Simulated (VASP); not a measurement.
Runs of VASP 6.6.1 on As. The structure is that of space group P4/mmm (No. 123), or close to it. The cells are those of the table. 

```tsv
task	cell	k mesh	cutoff (eV)	gap on the mesh (eV)	relaxed volume (Å³/atom)
single point	a = 2.576, b = 2.576, c = 16.000 Å, 1 atom	12 × 12 × 1	400	none	-
relaxation of cell and atoms	relaxed from a = 2.380, b = 2.380, c = 22.000 Å, 1 atom	12 × 12 × 1	500	none	(a)
relaxation of cell and atoms	relaxed from a = 2.576, b = 2.576, c = 23.800 Å, 1 atom	12 × 12 × 1	500	none	158.42
single point	a = 2.370, b = 2.370, c = 16.000 Å, 1 atom	13 × 13 × 1	400	none	-
single point	a = 2.576, b = 2.576, c = 23.800 Å, 1 atom	12 × 12 × 1	400	none	-
single point	a = 2.499, b = 2.499, c = 16.000 Å, 1 atom	12 × 12 × 1	400	none	-
```

Alike in all rows: level PBE; potentials or basis VASP PAW PBE potentials, release 64 (As); no spin polarisation; smearing fermi-dirac 0.03 eV.

Task: Estimate the missing entries.

Result: (a) 146.39.

Caveats: an odd number of electrons without spin polarisation forces a metal; a magnetic or distorted state may lie lower; the volume moved by over 15 % at a fixed basis, so the end points are rough (at least some runs).

A k mesh can miss the band edges, and the runs leave out spin-orbit coupling on As.

A gap of «none» marks levels without a gap at the run's occupations.

Wall-clock times: PBE single point (4 runs), 13 to 46 s each; PBE cell relaxation (2 runs), 67 s to 2.6 min each. They ran on one MPI rank of Intel Xeon 8481C. Launch command: `mpirun -np 1 vasp_std > vasp.out`. The times give a sense of scale, and aren't a controlled comparison. The hosts were shared with other jobs.
